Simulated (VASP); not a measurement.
# Nd3Si2I (I4/mmm) in VASP: further runs, part 2 of 3

VASP 6.6.1. Earlier steps stand in the parts before.

## Step 3: Single point, PBE

This run uses another cell than the first one, of 38.51 Å³/atom.

File INCAR:

```
PREC     = Accurate       # precision mode
ENCUT    = 500            # plane-wave cutoff, eV
EDIFF    = 1E-6           # SCF threshold, eV
ISMEAR   = 0              # smearing method
SIGMA    = 0.15           # smearing width, eV
LREAL    = F              # projectors in reciprocal space
LASPH    = T              # aspherical terms in the spheres
NELM     = 200            # most SCF steps
ALGO     = Normal         # electronic algorithm
ISIF     = 2              # what is computed and relaxed
LWAVE    = F              # write WAVECAR
LCHARG   = F              # write CHGCAR
GGA      = PE             # functional
NBANDS   = 33             # bands
GGA_COMPAT= F            
LMAXMIX  = 6              # l up to which the mixer works
```

File KPOINTS:

```
Automatic mesh
0
Gamma
  4 4 4
```

File POSCAR:

```
Nd3Si2I
1.0
   -2.6983221299      2.6983221299      7.9341920667
    2.6983221299     -2.6983221299      7.9341920667
    2.6983221299      2.6983221299     -7.9341920667
Nd Si I
3 2 1
Direct
    0.7500000000      0.2500000000      0.5000000000
    0.5000000000      0.5000000000      0.0000000000
    0.2500000000      0.7500000000      0.5000000000
    0.6755782473      0.6755782473      0.0000000000
    0.3244217527      0.3244217527      0.0000000000
    0.0000000000      0.0000000000      0.0000000000
```

Potentials or basis: VASP PAW PBE potentials, release 64 (Nd_3, Si, I), 4f in core.

The run is started by

```console
cat potpaw_PBE.64/Nd_3/POTCAR potpaw_PBE.64/Si/POTCAR potpaw_PBE.64/I/POTCAR > POTCAR
mpirun -np 1 vasp_std > vasp.out
```

OUTCAR:

```text
PREC = Accurate
   ENCUT = 500
   EDIFF = 1E-6
   ISMEAR = 0
   LREAL = F
   LASPH = T
   NELM = 200
   ISIF = 2
   GGA = PE

 ion  position               nearest neighbor table
   1  0.750  0.250  0.500-   5 2.95   4 2.95   5 2.95   4 2.95
   2  0.500  0.500  0.000-   4 2.79   5 2.79
   3  0.250  0.750  0.500-   5 2.95   4 2.95   5 2.95   4 2.95
   4  0.676  0.676  0.000-   2 2.79   1 2.95   3 2.95   1 2.95   3 2.95
   5  0.324  0.324  0.000-   2 2.79   1 2.95   3 2.95   3 2.95   1 2.95
   6  0.000  0.000  0.000-

  LATTYP: Found a body centered tetragonal cell.
 ALAT       =     5.3966442598
 C/A-ratio  =     2.9404169275

  Lattice vectors:

 A1 = (  -2.6983221299,   2.6983221299,   7.9341920667)
 A2 = (   2.6983221299,  -2.6983221299,   7.9341920667)
 A3 = (   2.6983221299,   2.6983221299,  -7.9341920667)

Analysis of symmetry for initial positions (statically):
=====================================================================
 Subroutine PRICEL returns:
 Original cell was already a primitive cell.

 Routine SETGRP: Setting up the symmetry group for a
 body centered tetragonal supercell.

 Subroutine GETGRP returns: Found 16 space group operations
 (whereof 16 operations were pure point group operations)
 out of a pool of 16 trial point group operations.

The static configuration has the point symmetry D_4h.

Analysis of symmetry for dynamics (positions and initial velocities):
=====================================================================
 Subroutine PRICEL returns:
 Original cell was already a primitive cell.

 Routine SETGRP: Setting up the symmetry group for a
 body centered tetragonal supercell.

 Subroutine GETGRP returns: Found 16 space group operations
 (whereof 16 operations were pure point group operations)
 out of a pool of 16 trial point group operations.

The dynamic configuration has the point symmetry D_4h.

 Subroutine INISYM returns: Found 16 space group operations
 (whereof 16 operations are pure point group operations),
 and found     1 'primitive' translations

----------------------------------------------------------------------------------------

                                     Primitive cell

  volume of cell :     231.0736

  direct lattice vectors                    reciprocal lattice vectors
    -2.698322130  2.698322130  7.934192067     0.000000000  0.185300337  0.063018389
     2.698322130 -2.698322130  7.934192067     0.185300337  0.000000000  0.063018389
     2.698322130  2.698322130 -7.934192067     0.185300337  0.185300337  0.000000000

  length of vectors
     8.804163128  8.804163128  8.804163128     0.195723101  0.195723101  0.262054250

  position of ions in fractional coordinates (direct lattice)
     0.750000000  0.250000000  0.500000000
     0.500000000  0.500000000  0.000000000
     0.250000000  0.750000000  0.500000000
     0.675578247  0.675578247  0.000000000
     0.324421753  0.324421753  0.000000000
     0.000000000  0.000000000  0.000000000

  ion indices of the primitive-cell ions
   primitive index   ion index
                 1           1
                 2           2
                 3           3
[... 26 lines left out ...]
 ===========================================

 Found     13 irreducible k-points:

 Following reciprocal coordinates:
            Coordinates               Weight
  0.000000  0.000000  0.000000      1.000000
  0.250000  0.000000 -0.000000      8.000000
  0.500000  0.000000 -0.000000      4.000000
  0.250000  0.250000 -0.000000      8.000000
  0.500000  0.250000 -0.000000     16.000000
 -0.250000  0.250000  0.000000      4.000000
  0.500000  0.500000 -0.000000      2.000000
  0.250000  0.250000  0.250000      2.000000
 -0.250000  0.250000  0.250000      4.000000
  0.500000  0.500000  0.250000      4.000000
 -0.250000  0.500000  0.250000      8.000000
 -0.250000 -0.250000  0.250000      2.000000
  0.500000  0.500000  0.500000      1.000000
   k-points           NKPTS =     13   k-points in BZ     NKDIM =     13   number of bands    NBANDS=     33
   number of dos      NEDOS =    301   number of ions     NIONS =      6
   total plane-waves  NPLWV = 262144
   dimension x,y,z NGX =    64 NGY =   64 NGZ =   64
   dimension x,y,z NGXF=   128 NGYF=  128 NGZF=  128
   ions per type =               3   2   1
   NGX,Y,Z   is equivalent  to a cutoff of  12.08, 12.08, 12.08 a.u.
   NGXF,Y,Z  is equivalent  to a cutoff of  24.17, 24.17, 24.17 a.u.
 SYSTEM =  unknown system
   PREC   = accura    normal or accurate (medium, high low for compatibility)
   ISTART =      0    job   : 0-new  1-cont  2-samecut
   ICHARG =      2    charge: 1-file 2-atom 10-const
   ISPIN  =      1    spin polarized calculation?
   LNONCOLLINEAR =      F non collinear calculations
   LSORBIT =      F    spin-orbit coupling
   LASPH  =      T    aspherical Exc in radial PAW
   ENCUT  =  500.0 eV  36.75 Ry    6.06 a.u.  16.05 16.05 16.05*2*pi/ulx,y,z
   NELM   =    200;   NELMIN=  2; NELMDL= -5     # of ELM steps
   EDIFF  = 0.1E-05   stopping-criterion for ELM
   LREAL  =      F    real-space projection
   EDIFFG = 0.1E-04   stopping-criterion for IOM
   NSW    =      0    number of steps for IOM
[... 5 lines left out ...]
   TEBEG  =    0.0;   TEEND  =   0.0 temperature during run
   PSTRESS=    0.0 pullay stress
   NELECT =      48.0000    total number of electrons
   NUPDOWN=      -1.0000    fix difference up-down
   EMIN   =  10.00;   EMAX   =-10.00  energy-range for DOS
   EFERMI =   0.00;   METHOD = LEGACY
   ISMEAR =     0;   SIGMA  =   0.15  broadening in eV -4-tet -1-fermi 0-gaus
   EFERMI_NEDOS =   21; number of points for ismear=-14 and -15
   IALGO  =     38    algorithm
   IMIX   =      4    mixing-type and parameters
     AMIX     =   0.40;   BMIX     =  1.00
     AMIX_MAG =   1.60;   BMIX_MAG =  1.00
  volume/ion in A,a.u.               =      38.51       259.89
  Fermi-wavevector in a.u.,A,eV,Ry     =   0.969554  1.832191 12.789941  0.940034
  Thomas-Fermi vector in A             =   2.099616
   LORBIT       =      0    0 simple, 1 ext, 2 COOP (PROOUT), +10 PAW based schemes
   GGA     = PE    functional components
   LHFCALC =     F    Hartree Fock is set to
   AEXX    =    0.0000 exact exchange contribution
   IVDW    =     0    specifies the selected vdW correction
   LEPSILON=     F    determine dielectric tensor
   LRPA    =     F    only Hartree local field effects (RPA)
 non-spin polarized calculation
 Gauss-broadening in eV      SIGMA  =   0.15
  energy-cutoff  :      500.00
  volume of cell :      231.07
 maximum number of plane-waves:      5890
   NGX = 33   NGY = 33   NGZ = 33

 number of electron      48.0000000 magnetization

 Free energy of the ion-electron system (eV)
  ---------------------------------------------------
  ext. energy  EPLUGINS =         0.00000000
  ---------------------------------------------------
  free energy    TOTEN  =       -28.21228650 eV

  energy without entropy =      -28.19541479  energy(sigma->0) =      -28.20385065

 E-fermi :   2.6678     XC(G=0):  -8.2606

 val. band max:        2.5563542345   @ k =  -0.2500   0.2500   0.0000
 cond. band min:       2.6696384813   @ k =   0.5000   0.5000   0.5000
 fundamental gap:      0.1132842468
 Fermi energy:         2.6677980594

 k-point     1 :       0.0000    0.0000    0.0000
  band No.  band energies     occupation
      1     -36.5020      2.00000
      2     -35.2420      2.00000
      3     -35.1900      2.00000
      4     -17.6928      2.00000
      5     -17.6928      2.00000
      6     -17.3395      2.00000
[... 457 lines left out ...]
     32       5.5249      0.00000
     33       5.6821      0.00000

------------------------ aborting loop because EDIFF is reached ----------------------------------------

  FORCE on cell =-STRESS in cart. coord.  units (eV):
  Direction    XX          YY          ZZ          XY          YZ          ZX
  --------------------------------------------------------------------------------------
  -------------------------------------------------------------------------------------
  Total       -0.4786544     -0.4786544      0.0653294      0.0000000     -0.0000000      0.0000000
  in kB       -3.3188096     -3.3188096      0.4529693      0.0000000     -0.0000000      0.0000000
  external PRESSURE =      -2.0615499 kB  Pullay stress =       0.0000000 kB

 VOLUME and BASIS-vectors are now :
 -----------------------------------------------------------------------------
  energy-cutoff  :      500.00
  volume of cell :      231.07
      direct lattice vectors                 reciprocal lattice vectors
    -2.698322130  2.698322130  7.934192067     0.000000000  0.185300337  0.063018389
     2.698322130 -2.698322130  7.934192067     0.185300337  0.000000000  0.063018389
     2.698322130  2.698322130 -7.934192067     0.185300337  0.185300337  0.000000000

 POSITION                                       TOTAL-FORCE (eV/Angst)
 -----------------------------------------------------------------------------------
     -0.00000      2.69832      3.96710         0.000000      0.000000     -0.000000
      0.00000      0.00000      7.93419         0.000000      0.000000      0.000000
      2.69832     -0.00000      3.96710         0.000000      0.000000      0.000000
      0.00000      0.00000     10.72034         0.000000      0.000000      0.070528
      0.00000      0.00000      5.14805        -0.000000     -0.000000     -0.070528
      0.00000      0.00000      0.00000         0.000000      0.000000      0.000000
 -----------------------------------------------------------------------------------
    total drift:                               -0.000000     -0.000000     -0.000000

  FREE ENERGIE OF THE ION-ELECTRON SYSTEM (eV)
  ---------------------------------------------------
  free  energy   TOTEN  =       -28.2122865017 eV

  energy  without entropy=      -28.1954147890  energy(sigma->0) =      -28.20385065
```

Run time: 2.5 min. Hardware: 1 thread of AMD EPYC 9R45 (Zen 5), shared host; peak memory 0.58 GiB.

What came out:

```yaml
Free_energy: -28.2123 eV
Pressure: -0.2 GPa
Largest_force: 0.071 eV/Å
Band_gap_on_the_k_mesh: zero (bands 24 and 25 overlap by 0.48 eV)
```

Forces on the atoms (eV/Å):
```
Nd   0.000  0.000  0.000
Nd   0.000  0.000  0.000
Nd   0.000  0.000  0.000
Si   0.000  0.000  0.071
Si   0.000  0.000 -0.071
I    0.000  0.000  0.000
```

Levels at points of the mesh, in eV from the Fermi level:
| k point | band 21 | band 22 | band 23 | band 24 | band 25 | band 26 | band 27 | band 28 |
| --- | --- | --- | --- | --- | --- | --- | --- | --- |
| (0.00, 0.00, 0.00) | -0.87 | -0.66 | -0.66 | -0.58 | -0.20 | 0.13 | 0.19 | 1.07 |
| (0.50, 0.00, 0.00) | -1.11 | -1.06 | -0.70 | -0.51 | 1.16 | 1.26 | 1.34 | 1.35 |
| (0.50, 0.50, 0.00) | -1.08 | -0.85 | -0.48 | 0.28 | 0.29 | 0.62 | 1.08 | 1.28 |
| (0.50, 0.50, 0.50) | -1.35 | -0.90 | -0.17 | 0.00 | 0.00 | 0.01 | 0.34 | 1.01 |

Caveat: spin-orbit coupling is left out, which moves the levels of the heavy elements; the 4f electrons are frozen in the core, so they carry no moment and show no levels; the run has no spin polarisation.

(Continued in part 3 of 3.)

The gap in the log of VASP goes by the Fermi energy; the results here count the filled bands.